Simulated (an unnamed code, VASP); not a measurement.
ZnS in VASP and in the unnamed code

File INCAR:

```
SYSTEM = ZnS
PREC = Accurate ; ENCUT = 600
EDIFF = 1E-6 ; ISMEAR = 0
SIGMA = 0.02 ; LREAL = .FALSE.
LASPH = .TRUE. ; NELM = 80
ALGO = Normal ; ISIF = 3
LWAVE = .FALSE. ; LCHARG = .FALSE.
GGA = PE ; IBRION = 2
NSW = 100 ; EDIFFG = -0.01
```

The input KPOINTS:

```
Automatic mesh
0
G
  6 6 8
  0 0 0
```

The input POSCAR:

```
ZnS
1.0
    3.4250058194     -3.5808570623      0.0000000000
    3.4250058194      3.5808570623      0.0000000000
    0.0000000000      0.0000000000      4.1728718728
Zn S
1 1
Direct
    0.5000000000      0.5000000000      0.5000000000
    0.5000000000      0.5000000000      0.0000000000
```

Input for the unnamed code:

```yaml
crystal:
  lattice:
    - [3.4250058194, -3.5808570623, 0.0]
    - [3.4250058194, 3.5808570623, 0.0]
    - [0.0, 0.0, 4.1728718728]
  atoms:
    - { symbol: Zn, position: [0.5, 0.5, 0.5] }
    - { symbol: S, position: [0.5, 0.5, 0.0] }
basis:
  ecutwfc: 420
kpoints:
  mp_grid: { grid: [6, 6, 8] }
hamiltonian:
  xc: pbe
scf:
  occupations: { method: gaussian, width: 0.02 }
output:
  forces: true
  stress: true
  eigenvalues: true
relax:
  adjacent_minimum: "off"
  f_tol: 0.01
  max_steps: 80
  cell: { stress_tol: 0.05 }
```

Alike in both runs: task relaxation of cell and atoms; functional PBE; k mesh 6 × 6 × 8; occupations gaussian, width 0.02 eV; no spin polarisation.

```csv
,VASP,unnamed code
version,VASP 6.6.1,unnamed code
potentials or method,"VASP PAW PBE potentials, release 64 (Zn, S), cutoff 600 eV","scalar-relativistic, plane waves, PAW"
valence electrons in the cell,18,18
```

|  | VASP | unnamed code | unnamed code less VASP |
| --- | --- | --- | --- |
| gap on the k mesh at the Fermi level, each at its own relaxed structure (eV) | 1.40 | 1.32 | -0.088 |
| relaxed volume (Å³/atom) | 66.01 | 59.50 | -6.509 |
| relaxed cell length with the largest relative difference (Å) | 5.624 | 5.343 | -0.2813 |

One of these differences is far larger than is usual between the two programs; its cause wasn't traced.

Noted on VASP's run: the volume moved by over 15 %.

Run times:

|  | VASP | unnamed code |
| --- | --- | --- |
| wall time | not given | 40 s |
| run on | 1 core | 1 thread |
| processor | Intel Xeon Platinum 8259CL (Skylake/Cascade Lake) | Arm Neoverse V2 |
| launch command | `mpirun -np 1 vasp_std > vasp.out` | `dft run input.yaml --threads 1 --pin off --max-ram 2560MiB --backend cpu --events-out ev --progress --plain --runs-dir out` |

Each run was timed once on a shared host, so it is rough. The unnamed code's time covers its whole relaxation, of 6 steps. The unnamed code was a development build. These times show the scale of the cost.
